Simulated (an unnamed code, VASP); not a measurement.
# Na2IBr: VASP beside the unnamed code

INCAR

```
SYSTEM = Na2IBr
  ALGO = Normal
  EDIFF = 1E-6
  ENCUT = 520
  GGA = PE
  ISIF = 2
  ISMEAR = 0
  LASPH = .True.
  LCHARG = .False.
  LREAL = .False.
  LWAVE = .False.
  NBANDS = 22
  NELM = 80
  PREC = Accurate
  SIGMA = 0.01
```

File KPOINTS:

```
k-points
0
Gamma
  6 6 6
  0 0 0
```

POSCAR

```
Na2IBr
1.0
    2.2660411299      1.3082994563      7.3966194391
   -2.2660411299      1.3082994563      7.3966194391
    0.0000000000     -2.6165989127      7.3966194391
Br I Na
1 1 2
Direct
    1.0000000000      0.0000000000      0.0000000000
    0.5000000000      0.5000000000      0.5000000000
    0.2559007394      0.2559007394      0.2559007394
    0.7440992606      0.7440992606      0.7440992606
```

Input for the unnamed code:

```yaml
crystal:
  lattice:
    - [2.2660411299, 1.3082994563, 7.3966194391]
    - [-2.2660411299, 1.3082994563, 7.3966194391]
    - [0.0, -2.6165989127, 7.3966194391]
  atoms:
    - { symbol: Br, position: [1.0, 0.0, 0.0] }
    - { symbol: I, position: [0.5, 0.5, 0.5] }
    - { symbol: Na, position: [0.2559007394, 0.2559007394, 0.2559007394] }
    - { symbol: Na, position: [0.7440992606, 0.7440992606, 0.7440992606] }
kpoints:
  mp_grid: { grid: [6, 6, 6] }
hamiltonian:
  xc: pbe
scf:
  occupations: { method: fixed }
  n_extra_bands: 5
output:
  forces: true
  stress: true
  eigenvalues: true
```

Alike in both runs: task single point; functional PBE; k mesh 6 × 6 × 6; no spin polarisation.

|  | VASP | unnamed code |
| --- | --- | --- |
| version | VASP 6.6.1 | unnamed code |
| potentials or method | VASP PAW PBE potentials, release 64 (Br, I, Na_pv) | plane waves, PAW |
| plane-wave cutoff (eV) | 520 | 420 |
| occupations | gaussian, width 0.01 eV | fixed |
| valence electrons in the cell | 28 | 42 |

```csv
,VASP,unnamed code,unnamed code less VASP
gap on the k mesh at the Fermi level (eV),3.16,3.16,+0.002
pressure (GPa),-0.8,-0.8,0.00
rms of the force components (eV/Å),0.006,0.006,+0.0002
```

Atom by atom the forces differ by 0.000 eV/Å (rms over components). VASP's potentials hold 28 valence electrons a cell and the unnamed code's 42, so a difference there can come from the potentials and not from the codes.

Spin-orbit coupling is off throughout.

Time and hardware:

|  | VASP | unnamed code |
| --- | --- | --- |
| wall time | not given | 8.8 s |
| run on | 1 core | 2 threads |
| processor | Intel Xeon 6975P-C (Granite Rapids) | Arm Neoverse V2 |
| launch command | `mpirun -np 1 vasp_std > vasp.out` | `dft run input.yaml --threads 2 --pin off --max-ram 2764MiB --backend cpu --events-out ev --progress --plain --runs-dir out` |

Each time is that of a single run on a shared host, so it is rough. A time includes anything else that the run computed. The unnamed code was a development build.
